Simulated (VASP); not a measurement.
# KF (Pm-3m) in VASP: notebook

KF is run at these levels: PBE-based screened hybrid with 20 % exact exchange, PBE-based screened hybrid with 30 % exact exchange, HSE06; tasks: single point.

Everything below comes from runs of VASP 6.6.1. Logs are shortened: lines on timing, memory, paths and dates and some standing lists are left out, and cuts for length are marked.

## 1. The cell of the first run

The structure is cubic, space group Pm-3m (No. 221). Conventional cell: a = 3.179 Å, b = 3.179 Å, c = 3.179 Å, α = 90.00°, β = 90.00°, γ = 90.00°. K (site symmetry m-3m) has 8 F at 2.75 Å and 6 K at 3.18 Å within 3.6 Å. F (site symmetry m-3m) has 8 K at 2.75 Å and 6 F at 3.18 Å within 3.6 Å.

## 2. Single point, PBE-based screened hybrid with 20 % exact exchange

File POSCAR:

```
KF
1.0
    3.1788706815      0.0000000000      0.0000000000
    0.0000000000      3.1788706815      0.0000000000
    0.0000000000      0.0000000000      3.1788706815
K F
1 1
Direct
    0.0000000000      0.0000000000      0.0000000000
    0.5000000000      0.5000000000      0.5000000000
```

File INCAR.step1:

```
PREC     = Accurate       # precision mode
ENCUT    = 520            # plane-wave cutoff, eV
EDIFF    = 1E-5           # SCF threshold, eV
ISMEAR   = 0              # smearing method
SIGMA    = 0.01           # smearing width, eV
LREAL    = False          # projectors in reciprocal space
LASPH    = True           # aspherical terms in the spheres
NELM     = 80             # most SCF steps
ALGO     = Normal         # electronic algorithm
ISIF     = 2              # what is computed and relaxed
LWAVE    = True           # write WAVECAR
LCHARG   = False          # write CHGCAR
GGA      = PE             # functional
NBANDS   = 15             # bands
```

File INCAR.step2:

```
PREC     = Accurate       # precision mode
ENCUT    = 520            # plane-wave cutoff, eV
EDIFF    = 1E-7           # SCF threshold, eV
ISMEAR   = 0              # smearing method
SIGMA    = 0.01           # smearing width, eV
LREAL    = False          # projectors in reciprocal space
LASPH    = True           # aspherical terms in the spheres
NELM     = 80             # most SCF steps
ALGO     = Normal         # electronic algorithm
ISIF     = 2              # what is computed and relaxed
LWAVE    = False          # write WAVECAR
LCHARG   = False          # write CHGCAR
GGA      = PE             # functional
LHFCALC  = True           # exact exchange
AEXX     = 0.2            # exact-exchange fraction
HFSCREEN = 0.5            # screening, 1/A
PRECFOCK = Normal       
ISTART   = 1            
NBANDS   = 15             # bands
```

File KPOINTS:

```
regular mesh
0
Gamma
  4 4 4
```

Potentials or basis: VASP PAW PBE potentials, release 64 (K_sv, F).

Run with:

```
> cat potpaw_PBE.64/K_sv/POTCAR potpaw_PBE.64/F/POTCAR > POTCAR
> cp INCAR.step1 INCAR
> mpirun -np 1 vasp_std > vasp.out
> cp INCAR.step2 INCAR
> mpirun -np 1 vasp_std > vasp.out
```

OUTCAR:

```text
PREC = Accurate
   ENCUT = 520
   EDIFF = 1E-7
   ISMEAR = 0
   LREAL = False
   LASPH = True
   NELM = 80
   ISIF = 2
   GGA = PE
   LHFCALC = True
   AEXX = 0.2
   HFSCREEN = 0.5
   PRECFOCK = Normal
   ISTART = 1

 ion  position               nearest neighbor table
   1  0.000  0.000  0.000-   2 2.75   2 2.75   2 2.75   2 2.75   2 2.75   2 2.75   2 2.75   2 2.75

   2  0.500  0.500  0.500-   1 2.75   1 2.75   1 2.75   1 2.75   1 2.75   1 2.75   1 2.75   1 2.75

  LATTYP: Found a simple cubic cell.
 ALAT       =     3.1788706815

  Lattice vectors:

 A1 = (   3.1788706815,   0.0000000000,   0.0000000000)
 A2 = (   0.0000000000,   3.1788706815,   0.0000000000)
 A3 = (   0.0000000000,   0.0000000000,   3.1788706815)

Analysis of symmetry for initial positions (statically):
=====================================================================
 Subroutine PRICEL returns:
 Original cell was already a primitive cell.

 Routine SETGRP: Setting up the symmetry group for a
 simple cubic supercell.

 Subroutine GETGRP returns: Found 48 space group operations
 (whereof 48 operations were pure point group operations)
 out of a pool of 48 trial point group operations.

The static configuration has the point symmetry O_h .

Analysis of symmetry for dynamics (positions and initial velocities):
=====================================================================
 Subroutine PRICEL returns:
 Original cell was already a primitive cell.

 Routine SETGRP: Setting up the symmetry group for a
 simple cubic supercell.

 Subroutine GETGRP returns: Found 48 space group operations
 (whereof 48 operations were pure point group operations)
 out of a pool of 48 trial point group operations.

The dynamic configuration has the point symmetry O_h .

 Subroutine INISYM returns: Found 48 space group operations
 (whereof 48 operations are pure point group operations),
 and found     1 'primitive' translations

----------------------------------------------------------------------------------------

                                     Primitive cell

  volume of cell :      32.1232

  direct lattice vectors                    reciprocal lattice vectors
     3.178870681  0.000000000  0.000000000     0.314577125  0.000000000  0.000000000
     0.000000000  3.178870681  0.000000000     0.000000000  0.314577125  0.000000000
     0.000000000  0.000000000  3.178870681     0.000000000  0.000000000  0.314577125

  length of vectors
     3.178870681  3.178870681  3.178870681     0.314577125  0.314577125  0.314577125

  position of ions in fractional coordinates (direct lattice)
     0.000000000  0.000000000  0.000000000
     0.500000000  0.500000000  0.500000000

  ion indices of the primitive-cell ions
   primitive index   ion index
                 1           1
                 2           2

----------------------------------------------------------------------------------------

 KPOINTS: regular mesh

Automatic generation of k-mesh.
 Grid dimensions read from file:
 generate k-points for:    4    4    4

 Generating k-lattice:

  Cartesian coordinates                     Fractional coordinates (reciprocal lattice)
     0.078644281  0.000000000  0.000000000     0.250000000  0.000000000  0.000000000
     0.000000000  0.078644281  0.000000000     0.000000000  0.250000000  0.000000000
     0.000000000  0.000000000  0.078644281     0.000000000  0.000000000  0.250000000

  Length of vectors
     0.078644281  0.078644281  0.078644281

  Shift w.r.t. Gamma in fractional coordinates (k-lattice)
     0.000000000  0.000000000  0.000000000

 Subroutine IBZKPT returns following result:
 ===========================================

 Found     10 irreducible k-points:

 Following reciprocal coordinates:
            Coordinates               Weight
  0.000000  0.000000  0.000000      1.000000
  0.250000  0.000000  0.000000      6.000000
  0.500000  0.000000  0.000000      3.000000
  0.250000  0.250000  0.000000     12.000000
  0.500000  0.250000  0.000000     12.000000
  0.500000  0.500000  0.000000      3.000000
  0.250000  0.250000  0.250000      8.000000
  0.500000  0.250000  0.250000     12.000000
  0.500000  0.500000  0.250000      6.000000
  0.500000  0.500000  0.500000      1.000000
   k-points           NKPTS =     10   k-points in BZ     NKDIM =     64   number of bands    NBANDS=     15
   number of dos      NEDOS =    301   number of ions     NIONS =      2
   total plane-waves  NPLWV =  13824
   dimension x,y,z NGX =    24 NGY =   24 NGZ =   24
   dimension x,y,z NGXF=    48 NGYF=   48 NGZF=   48
   ions per type =               1   1
   NGX,Y,Z   is equivalent  to a cutoff of  12.55, 12.55, 12.55 a.u.
   NGXF,Y,Z  is equivalent  to a cutoff of  25.10, 25.10, 25.10 a.u.
 SYSTEM =  unknown system
   PREC   = accura    normal or accurate (medium, high low for compatibility)
   ISTART =      1    job   : 0-new  1-cont  2-samecut
   ICHARG =      0    charge: 1-file 2-atom 10-const
   ISPIN  =      1    spin polarized calculation?
   LNONCOLLINEAR =      F non collinear calculations
   LSORBIT =      F    spin-orbit coupling
   LASPH  =      T    aspherical Exc in radial PAW
   ENCUT  =  520.0 eV  38.22 Ry    6.18 a.u.   5.91  5.91  5.91*2*pi/ulx,y,z
   NELM   =     80;   NELMIN=  2; NELMDL=  0     # of ELM steps
   EDIFF  = 0.1E-06   stopping-criterion for ELM
   LREAL  =      F    real-space projection
   EDIFFG = 0.1E-05   stopping-criterion for IOM
   NSW    =      0    number of steps for IOM
   IBRION =     -1    ionic relax: 0-MD 1-quasi-New 2-CG
   NFREE  =      0    steps in history (QN), initial steepest desc. (CG)
   ISIF   =      2    stress and relaxation
   ISYM   =      3    0-nonsym 1-usesym 2-fastsym
   POTIM  = 0.5000    time-step for ionic-motion
   TEBEG  =    0.0;   TEEND  =   0.0 temperature during run
   PSTRESS=    0.0 pullay stress
   NELECT =      16.0000    total number of electrons
   NUPDOWN=      -1.0000    fix difference up-down
   EMIN   =  10.00;   EMAX   =-10.00  energy-range for DOS
   EFERMI =   0.00;   METHOD = LEGACY
   ISMEAR =     0;   SIGMA  =   0.01  broadening in eV -4-tet -1-fermi 0-gaus
   EFERMI_NEDOS =   21; number of points for ismear=-14 and -15
   IALGO  =     38    algorithm
   IMIX   =      1    mixing-type and parameters
     AMIX     =   0.40;   BMIX     =  1.00
     AMIX_MAG =   1.60;   BMIX_MAG =  1.00
  volume/ion in A,a.u.               =      16.06       108.39
  Fermi-wavevector in a.u.,A,eV,Ry     =   1.297703  2.452303 22.912660  1.684033
  Thomas-Fermi vector in A             =   2.429078
   LORBIT       =      0    0 simple, 1 ext, 2 COOP (PROOUT), +10 PAW based schemes
   GGA     = PE    functional components
   LHFCALC =     T    Hartree Fock is set to
   PRECFOCK=normal    Normal, Fast or Accurate (Low or Medium for compatibility)
   ENCUT4O =  -1.0   cutoff for four orbital integrals eV
   NKREDX  =     1    reduce k-point grid by
   NKREDY  =     1    reduce k-point grid by
   NKREDZ  =     1    reduce k-point grid by
   AEXX    =    0.2000 exact exchange contribution
   HFSCREEN=    0.5000 screening length (either q_TF or 0.3 A-1)
   HFSCREENC=   0.5000 screening length for correlation (either q_TF or 0.3 A-1)
   ENCUTFOCK=  -1.0 apply spherical cutoff to Coloumb kernel
   IVDW    =     0    specifies the selected vdW correction
   LEPSILON=     F    determine dielectric tensor
   LRPA    =     F    only Hartree local field effects (RPA)
 non-spin polarized calculation
 Gauss-broadening in eV      SIGMA  =   0.01
  energy-cutoff  :      520.00
  volume of cell :       32.12
 maximum number of plane-waves:       912
 NGX is ok and might be reduce to    24

 number of electron      15.9999985 magnetization

 Free energy of the ion-electron system (eV)
  ---------------------------------------------------
  ext. energy  EPLUGINS =         0.00000000
  ---------------------------------------------------
  free energy    TOTEN  =        -9.00456593 eV

  energy without entropy =       -9.00456593  energy(sigma->0) =       -9.00456593

 E-fermi :  -2.6215     XC(G=0):  -8.3980

 val. band max:       -2.6834920369   @ k =   0.5000   0.5000   0.0000
 cond. band min:       5.1754425825   @ k =   0.0000   0.0000   0.0000
 fundamental gap:      7.8589346194
 Fermi energy:        -2.6214667446

 k-point     1 :       0.0000    0.0000    0.0000
  band No.  band energies     occupation
      1     -30.6473      2.00000
      2     -22.8077      2.00000
      3     -12.5679      2.00000
      4     -12.5679      2.00000
      5     -12.5679      2.00000
      6      -2.7156      2.00000
      7      -2.7156      2.00000
      8      -2.7156      2.00000
      9       5.1754      0.00000
     10       6.8437      0.00000
     11       6.8437      0.00000
     12      13.0413      0.00000
     13      13.0413      0.00000
     14      13.0413      0.00000
     15      20.6977      0.00000

 k-point     2 :       0.2500    0.0000    0.0000
  band No.  band energies     occupation
      1     -30.5622      2.00000
      2     -22.8340      2.00000
      3     -12.9822      2.00000
      4     -12.4962      2.00000
      5     -12.4962      2.00000
      6      -3.4069      2.00000
      7      -2.7875      2.00000
      8      -2.7875      2.00000
      9       6.6777      0.00000
     10       7.3338      0.00000
     11       8.3157      0.00000
     12      12.1525      0.00000
     13      12.1525      0.00000
     14      13.2356      0.00000
     15      17.8581      0.00000

 k-point     3 :       0.5000    0.0000    0.0000
  band No.  band energies     occupation
      1     -30.4745      2.00000
      2     -22.8653      2.00000
      3     -13.3591      2.00000
      4     -12.4227      2.00000
      5     -12.4227      2.00000
      6      -3.9923      2.00000
      7      -2.8640      2.00000
      8      -2.8640      2.00000
      9       7.9619      0.00000
     10       8.3165      0.00000
     11      10.0756      0.00000
     12      11.4820      0.00000
     13      11.4820      0.00000
     14      13.4442      0.00000
     15      15.6437      0.00000
[... 91 lines left out ...]
 k-point     9 :       0.5000    0.5000    0.2500
  band No.  band energies     occupation
      1     -30.2759      2.00000
      2     -22.6700      2.00000
      3     -13.3877      2.00000
      4     -13.3877      2.00000
      5     -12.8052      2.00000
      6      -3.5698      2.00000
      7      -3.5698      2.00000
      8      -3.3015      2.00000
      9       8.2421      0.00000
     10       9.8981      0.00000
     11       9.8981      0.00000
     12       9.9003      0.00000
     13      14.2974      0.00000
     14      14.2974      0.00000
     15      14.8972      0.00000

 k-point    10 :       0.5000    0.5000    0.5000
  band No.  band energies     occupation
      1     -30.2125      2.00000
      2     -22.6225      2.00000
      3     -13.2535      2.00000
      4     -13.2535      2.00000
      5     -13.2535      2.00000
      6      -3.8400      2.00000
      7      -3.8400      2.00000
      8      -3.8400      2.00000
      9       9.3364      0.00000
     10       9.3364      0.00000
     11       9.3364      0.00000
     12      14.5513      0.00000
     13      14.5513      0.00000
     14      14.5513      0.00000
     15      14.9900      0.00000

------------------------ aborting loop because EDIFF is reached ----------------------------------------

  FORCE on cell =-STRESS in cart. coord.  units (eV):
  Direction    XX          YY          ZZ          XY          YZ          ZX
  --------------------------------------------------------------------------------------
  -------------------------------------------------------------------------------------
  Total        0.4072763      0.4072763      0.4072763     -0.0000000      0.0000000     -0.0000000
  in kB       20.3133326     20.3133326     20.3133326     -0.0000000      0.0000000     -0.0000000
  external PRESSURE =      20.3133326 kB  Pullay stress =       0.0000000 kB

 VOLUME and BASIS-vectors are now :
 -----------------------------------------------------------------------------
  energy-cutoff  :      520.00
  volume of cell :       32.12
      direct lattice vectors                 reciprocal lattice vectors
     3.178870681  0.000000000  0.000000000     0.314577125  0.000000000  0.000000000
     0.000000000  3.178870681  0.000000000     0.000000000  0.314577125  0.000000000
     0.000000000  0.000000000  3.178870681     0.000000000  0.000000000  0.314577125

 POSITION                                       TOTAL-FORCE (eV/Angst)
 -----------------------------------------------------------------------------------
      0.00000      0.00000      0.00000         0.000000      0.000000      0.000000
      1.58944      1.58944      1.58944         0.000000      0.000000      0.000000
 -----------------------------------------------------------------------------------
    total drift:                               -0.000001     -0.000001     -0.000000

  FREE ENERGIE OF THE ION-ELECTRON SYSTEM (eV)
  ---------------------------------------------------
  free  energy   TOTEN  =        -9.0045659331 eV

  energy  without entropy=       -9.0045659331  energy(sigma->0) =       -9.00456593
```

Wall time 3.1 min (1 thread of AMD EPYC 7R13 (Zen 3), shared host); peak memory 0.21 GiB.

What came out:

| Item | Value |
| --- | --- |
| Free energy | -9.0046 eV |
| Pressure | 2.0 GPa |
| Band gap on the k mesh | 7.86 eV (least direct gap 7.89 eV) |

Caveat: the k points lie up to 0.49 Å⁻¹ apart; the structure was generated, so it needn't be the stable form of KF; the PAW data sets were made with another functional, which shifts forces and pressure a little.

[end of part 1 of 2]
